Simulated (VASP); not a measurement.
# Br (Fm-3m) in VASP: further runs

Runs on Br. Level: PBE. Tasks: single point.

Program: VASP 6.6.1. These are calculated values, not measurements. Logs are shortened: lines on timing, memory, paths and dates and some standing lists are left out, and cuts for length are marked.

## 1. The cell of the first run

The structure is cubic, space group Fm-3m (No. 225). The conventional cell has a = 4.022 Å, b = 4.022 Å, c = 4.022 Å, α = 90.00°, β = 90.00°, γ = 90.00°. Br (site symmetry m-3m) has 12 Br at 2.84 Å within 3.7 Å.

## 2. Single point, PBE

The input, INCAR:

```
ALGO = Normal
EDIFF = 1E-6
ENCUT = 500
GGA = PE
GGA_COMPAT = False
ISIF = 2
ISMEAR = -1
LASPH = True
LCHARG = False
LREAL = False
LWAVE = False
NBANDS = 10
NELM = 120
PREC = Accurate
SIGMA = 0.08
```

The input, KPOINTS:

```
k-points
0
Gamma
  16 16 16
```

The input, POSCAR:

```
Br
1.0
    0.0000000000      2.0108595064      2.0108595064
    2.0108595064      0.0000000000      2.0108595064
    2.0108595064      2.0108595064      0.0000000000
Br
1
Direct
    0.0000000000      0.0000000000      0.0000000000
```

Potentials or basis: VASP PAW PBE potentials, release 64 (Br).

Run with:

```console
> cat potpaw_PBE.64/Br/POTCAR > POTCAR
> mpirun -np 1 vasp_std > vasp.out
```

OUTCAR:

```text
EDIFF = 1E-6
   ENCUT = 500
   GGA = PE
   ISIF = 2
   ISMEAR = -1
   LASPH = True
   LREAL = False
   NELM = 120
   PREC = Accurate

 ion  position               nearest neighbor table
   1  0.000  0.000  0.000-

  LATTYP: Found a face centered cubic cell.
 ALAT       =     4.0217190128

  Lattice vectors:

 A1 = (   0.0000000000,   2.0108595064,   2.0108595064)
 A2 = (   2.0108595064,   0.0000000000,   2.0108595064)
 A3 = (   2.0108595064,   2.0108595064,   0.0000000000)

Analysis of symmetry for initial positions (statically):
=====================================================================
 Subroutine PRICEL returns:
 Original cell was already a primitive cell.

 Routine SETGRP: Setting up the symmetry group for a
 face centered cubic supercell.

 Subroutine GETGRP returns: Found 48 space group operations
 (whereof 48 operations were pure point group operations)
 out of a pool of 48 trial point group operations.

The static configuration has the point symmetry O_h .

Analysis of symmetry for dynamics (positions and initial velocities):
=====================================================================
 Subroutine PRICEL returns:
 Original cell was already a primitive cell.

 Routine SETGRP: Setting up the symmetry group for a
 face centered cubic supercell.

 Subroutine GETGRP returns: Found 48 space group operations
 (whereof 48 operations were pure point group operations)
 out of a pool of 48 trial point group operations.

The dynamic configuration has the point symmetry O_h .

 Subroutine INISYM returns: Found 48 space group operations
 (whereof 48 operations are pure point group operations),
 and found     1 'primitive' translations

----------------------------------------------------------------------------------------

                                     Primitive cell

  volume of cell :      16.2620

  direct lattice vectors                    reciprocal lattice vectors
     0.000000000  2.010859506  2.010859506    -0.248649892  0.248649892  0.248649892
     2.010859506  0.000000000  2.010859506     0.248649892 -0.248649892  0.248649892
     2.010859506  2.010859506  0.000000000     0.248649892  0.248649892 -0.248649892

  length of vectors
     2.843784786  2.843784786  2.843784786     0.430674247  0.430674247  0.430674247

  position of ions in fractional coordinates (direct lattice)
     0.000000000  0.000000000  0.000000000

  ion indices of the primitive-cell ions
   primitive index   ion index
                 1           1

----------------------------------------------------------------------------------------

 KPOINTS: k-points

Automatic generation of k-mesh.
 Grid dimensions read from file:
 generate k-points for:   16   16   16

 Generating k-lattice:

  Cartesian coordinates                     Fractional coordinates (reciprocal lattice)
    -0.015540618  0.015540618  0.015540618     0.062500000  0.000000000  0.000000000
     0.015540618 -0.015540618  0.015540618     0.000000000  0.062500000  0.000000000
     0.015540618  0.015540618 -0.015540618     0.000000000  0.000000000  0.062500000

  Length of vectors
     0.026917140  0.026917140  0.026917140

  Shift w.r.t. Gamma in fractional coordinates (k-lattice)
     0.000000000  0.000000000  0.000000000

 Subroutine IBZKPT returns following result:
 ===========================================

 Found    145 irreducible k-points:

 Following reciprocal coordinates:
            Coordinates               Weight
  0.000000  0.000000  0.000000      1.000000
  0.062500  0.000000  0.000000      8.000000
  0.125000  0.000000  0.000000      8.000000
  0.187500  0.000000  0.000000      8.000000
  0.250000  0.000000  0.000000      8.000000
  0.312500  0.000000  0.000000      8.000000
[... 16 lines left out ...]
 -0.125000  0.062500  0.000000     24.000000
 -0.062500  0.062500  0.000000     12.000000
 [... further k-points ...]
   k-points           NKPTS =    145   k-points in BZ     NKDIM =    145   number of bands    NBANDS=     10
   number of dos      NEDOS =    301   number of ions     NIONS =      1
   total plane-waves  NPLWV =  13824
   dimension x,y,z NGX =    24 NGY =   24 NGZ =   24
   dimension x,y,z NGXF=    48 NGYF=   48 NGZF=   48
   ions per type =               1
   NGX,Y,Z   is equivalent  to a cutoff of  14.03, 14.03, 14.03 a.u.
   NGXF,Y,Z  is equivalent  to a cutoff of  28.06, 28.06, 28.06 a.u.
 SYSTEM =  unknown system
   PREC   = accura    normal or accurate (medium, high low for compatibility)
   ISTART =      0    job   : 0-new  1-cont  2-samecut
   ICHARG =      2    charge: 1-file 2-atom 10-const
   ISPIN  =      1    spin polarized calculation?
   LNONCOLLINEAR =      F non collinear calculations
   LSORBIT =      F    spin-orbit coupling
   LASPH  =      T    aspherical Exc in radial PAW
   ENCUT  =  500.0 eV  36.75 Ry    6.06 a.u.   5.18  5.18  5.18*2*pi/ulx,y,z
   NELM   =    120;   NELMIN=  2; NELMDL= -5     # of ELM steps
   EDIFF  = 0.1E-05   stopping-criterion for ELM
   LREAL  =      F    real-space projection
   EDIFFG = 0.1E-04   stopping-criterion for IOM
   NSW    =      0    number of steps for IOM
   IBRION =     -1    ionic relax: 0-MD 1-quasi-New 2-CG
   NFREE  =      0    steps in history (QN), initial steepest desc. (CG)
   ISIF   =      2    stress and relaxation
   ISYM   =      2    0-nonsym 1-usesym 2-fastsym
   POTIM  = 0.5000    time-step for ionic-motion
   TEBEG  =    0.0;   TEEND  =   0.0 temperature during run
   PSTRESS=    0.0 pullay stress
   NELECT =       7.0000    total number of electrons
   NUPDOWN=      -1.0000    fix difference up-down
   EMIN   =  10.00;   EMAX   =-10.00  energy-range for DOS
   EFERMI =   0.00;   METHOD = LEGACY
   ISMEAR =    -1;   SIGMA  =   0.08  broadening in eV -4-tet -1-fermi 0-gaus
   EFERMI_NEDOS =   21; number of points for ismear=-14 and -15
   IALGO  =     38    algorithm
   IMIX   =      4    mixing-type and parameters
     AMIX     =   0.40;   BMIX     =  1.00
     AMIX_MAG =   1.60;   BMIX_MAG =  1.00
  volume/ion in A,a.u.               =      16.26       109.74
  Fermi-wavevector in a.u.,A,eV,Ry     =   1.236087  2.335866 20.788500  1.527912
  Thomas-Fermi vector in A             =   2.370710
   LORBIT       =      0    0 simple, 1 ext, 2 COOP (PROOUT), +10 PAW based schemes
   GGA     = PE    functional components
   LHFCALC =     F    Hartree Fock is set to
   AEXX    =    0.0000 exact exchange contribution
   IVDW    =     0    specifies the selected vdW correction
   LEPSILON=     F    determine dielectric tensor
   LRPA    =     F    only Hartree local field effects (RPA)
 non-spin polarized calculation
  energy-cutoff  :      500.00
  volume of cell :       16.26
 maximum number of plane-waves:       428
 NGX is ok and might be reduce to    24

 number of electron       6.9999999 magnetization

 Free energy of the ion-electron system (eV)
  ---------------------------------------------------
  ext. energy  EPLUGINS =         0.00000000
  ---------------------------------------------------
  free energy    TOTEN  =        -0.07056250 eV

  energy without entropy =       -0.05555250  energy(sigma->0) =       -0.06305750

 E-fermi :   8.0453     XC(G=0): -11.7057

 val. band max:        8.0395255761   @ k =   0.3750   0.1250   0.0000
 cond. band min:       8.1044791445   @ k =  -0.3750   0.0625   0.0000
 fundamental gap:      0.0649535684
 Fermi energy:         8.0452894139

 k-point     1 :       0.0000    0.0000    0.0000
  band No.  band energies     occupation
      1     -11.6455      2.00000
      2      10.1715      0.00000
      3      10.1715      0.00000
      4      10.1715      0.00000
      5      20.4199      0.00000
      6      20.5241      0.00000
      7      20.5241      0.00000
      8      20.5241      0.00000
      9      24.8905      0.00000
     10      26.9072      0.00000

 k-point     2 :       0.0625    0.0000    0.0000
  band No.  band energies     occupation
      1     -11.5548      2.00000
      2       9.5511      0.00000
      3      10.0966      0.00000
      4      10.0966      0.00000
      5      20.0518      0.00000
      6      20.6973      0.00000
      7      20.6973      0.00000
      8      20.9457      0.00000
      9      25.7372      0.00000
     10      26.3263      0.00000

 k-point     3 :       0.1250    0.0000    0.0000
  band No.  band energies     occupation
      1     -11.2853      2.00000
      2       8.0255      1.12304
      3       9.8956      0.00000
      4       9.8956      0.00000
      5      19.2119      0.00000
      6      21.1123      0.00000
      7      21.1123      0.00000
      8      22.1825      0.00000
      9      25.3740      0.00000
     10      25.3740      0.00000

 k-point     4 :       0.1875    0.0000    0.0000
  band No.  band energies     occupation
      1     -10.8449      2.00000
      2       6.1113      2.00000
      3       9.6233      0.00000
      4       9.6233      0.00000
      5      18.4316      0.00000
      6      21.3786      0.00000
      7      21.3786      0.00000
      8      23.6763      0.00000
      9      24.9707      0.00000
     10      24.9707      0.00000

 k-point     5 :       0.2500    0.0000    0.0000
  band No.  band energies     occupation
      1     -10.2511      2.00000
      2       4.1255      2.00000
      3       9.3371      0.00000
      4       9.3371      0.00000
      5      17.8068      0.00000
      6      21.0855      0.00000
      7      21.0855      0.00000
      8      24.7490      0.00000
      9      25.6269      0.00000
     10      25.6269      0.00000

 k-point     6 :       0.3125    0.0000    0.0000
  band No.  band energies     occupation
      1      -9.5392      2.00000
      2       2.2485      2.00000
      3       9.0809      0.00000
      4       9.0809      0.00000
      5      17.3441      0.00000
      6      20.5116      0.00000
      7      20.5116      0.00000
      8      24.4834      0.00000
      9      27.0606      0.00000
     10      27.0606      0.00000
[... 183 lines left out ...]
 k-point    21 :      -0.2500    0.0625    0.0000
  band No.  band energies     occupation
      1      -9.9491      2.00000
      2       3.5198      2.00000
      3       8.4147      0.01955
      4       9.5015      0.00000
      5      18.0563      0.00000
      6      20.7340      0.00000
      7      20.8121      0.00000
      8      24.3585      0.00000
      9      24.8606      0.00000
     10      27.1817      0.00000

 k-point    22 :      -0.1875    0.0625    0.0000
  band No.  band energies     occupation
      1     -10.5852      2.00000
      2       5.4479      2.00000
      3       8.7211      0.00043
      4       9.8005      0.00000
      5      18.5570      0.00000
      6      21.2592      0.00000
      7      21.3001      0.00000
      8      23.3258      0.00000
      9      23.8862      0.00000
     10      27.1241      0.00000

 k-point    23 :      -0.1250    0.0625    0.0000
  band No.  band energies     occupation
      1     -11.0777      2.00000
      2       7.3351      1.99972
      3       9.1099      0.00000
      4      10.0348      0.00000
      5      19.1651      0.00000
      6      21.0996      0.00000
      7      21.1429      0.00000
      8      22.7606      0.00000
      9      24.0736      0.00000
     10      26.1664      0.00000

 k-point    24 :      -0.0625    0.0625    0.0000
  band No.  band energies     occupation
      1     -11.4045      2.00000
      2       8.8469      0.00009
      3       9.5955      0.00000
      4      10.1462      0.00000
      5      19.7446      0.00000
      6      20.6562      0.00000
      7      20.7868      0.00000
      8      21.9283      0.00000
      9      25.1032      0.00000
     10      26.2685      0.00000

 [... further k-points ...]

------------------------ aborting loop because EDIFF is reached ----------------------------------------

  FORCE on cell =-STRESS in cart. coord.  units (eV):
  Direction    XX          YY          ZZ          XY          YZ          ZX
  --------------------------------------------------------------------------------------
  -------------------------------------------------------------------------------------
  Total        4.7773060      4.7773060      4.7773060     -0.0000000      0.0000000     -0.0000000
  in kB      470.6721055    470.6721055    470.6721055     -0.0000000      0.0000000     -0.0000000
  external PRESSURE =     470.6721055 kB  Pullay stress =       0.0000000 kB

 VOLUME and BASIS-vectors are now :
 -----------------------------------------------------------------------------
  energy-cutoff  :      500.00
  volume of cell :       16.26
      direct lattice vectors                 reciprocal lattice vectors
     0.000000000  2.010859506  2.010859506    -0.248649892  0.248649892  0.248649892
     2.010859506  0.000000000  2.010859506     0.248649892 -0.248649892  0.248649892
     2.010859506  2.010859506  0.000000000     0.248649892  0.248649892 -0.248649892

 POSITION                                       TOTAL-FORCE (eV/Angst)
 -----------------------------------------------------------------------------------
      0.00000      0.00000      0.00000        -0.000000     -0.000000      0.000000
 -----------------------------------------------------------------------------------
    total drift:                                0.000000      0.000000     -0.000000

  FREE ENERGIE OF THE ION-ELECTRON SYSTEM (eV)
  ---------------------------------------------------
  free  energy   TOTEN  =        -0.0705625036 eV

  energy  without entropy=       -0.0555524956  energy(sigma->0) =       -0.06305750
```

Run time: 12 s. Hardware: 1 thread of Intel Xeon 8481C, shared host; peak memory 0.15 GiB.

Results:

```yaml
Free_energy: -0.0706 eV
Pressure: 47.1 GPa
Band_gap_on_the_k_mesh: zero (an odd number of electrons rules out a gap without spin polarisation)
```

Levels at points of the mesh, in eV from the Fermi level:
```csv
k point,band 1,band 2,band 3,band 4,band 5,band 6,band 7,band 8
"(0.00, 0.00, 0.00)",-19.69,2.13,2.13,2.13,12.37,12.48,12.48,12.48
"(0.50, 0.00, 0.00)",-15.91,-9.04,0.67,0.67,8.75,11.49,11.49,15.32
"(0.50, 0.50, 0.00)",-14.43,-8.06,-2.29,-2.29,4.62,5.55,24.57,26.12
```

Caveat: the cell stands under pressure; an odd number of electrons without spin polarisation forces a metal; a magnetic or distorted state may lie lower.

## 3. Single point, PBE (16.24 Å³/atom)

The input, INCAR:

```
SYSTEM = Br
  PREC = Accurate
  ENCUT = 500
  EDIFF = 1E-6
  ISMEAR = -1
  SIGMA = 0.08
  LREAL = .FALSE.
  LASPH = .TRUE.
  NELM = 120
  ALGO = Normal
  ISIF = 2
  LWAVE = .FALSE.
  LCHARG = .FALSE.
  GGA = PE
  NBANDS = 10
  GGA_COMPAT = .FALSE.
```

The input, KPOINTS:

```
regular mesh
0
G
  16 16 16
  0 0 0
```

The input, POSCAR:

```
Br
1.0
    0.0000000000      2.0099079050      2.0099079050
    2.0099079050      0.0000000000      2.0099079050
    2.0099079050      2.0099079050      0.0000000000
Br
1
Direct
    0.0000000000      0.0000000000      0.0000000000
```

Potentials or basis: VASP PAW PBE potentials, release 64 (Br).

Run with:

```console
> cat potpaw_PBE.64/Br/POTCAR > POTCAR
> mpirun -np 1 vasp_std > vasp.out
```

Run time: 8.6 s. Hardware: 1 thread of Intel Xeon 8481C, shared host; peak memory 0.15 GiB.

Results (log left out):

```
Free energy            : -0.0638 eV
Pressure               : 47.4 GPa
Band gap on the k mesh : zero (an odd number of electrons rules out a gap without spin polarisation)
```

Levels at points of the mesh, in eV from the Fermi level:
```
           k point  band 1  band 2  band 3  band 4  band 5  band 6  band 7  band 8  band 9
(0.00, 0.00, 0.00)  -19.71    2.13    2.13    2.13   12.39   12.48   12.48   12.48   16.84
(0.50, 0.00, 0.00)  -15.92   -9.06    0.67    0.67    8.75   11.49   11.49   15.32   24.15
(0.50, 0.50, 0.00)  -14.44   -8.08   -2.29   -2.29    4.61    5.54   24.59   26.15   26.21
```

Caveat: the cell stands under pressure; an odd number of electrons without spin polarisation forces a metal; a magnetic or distorted state may lie lower.

The gap in the log of VASP goes by the Fermi energy; the results here count the filled bands.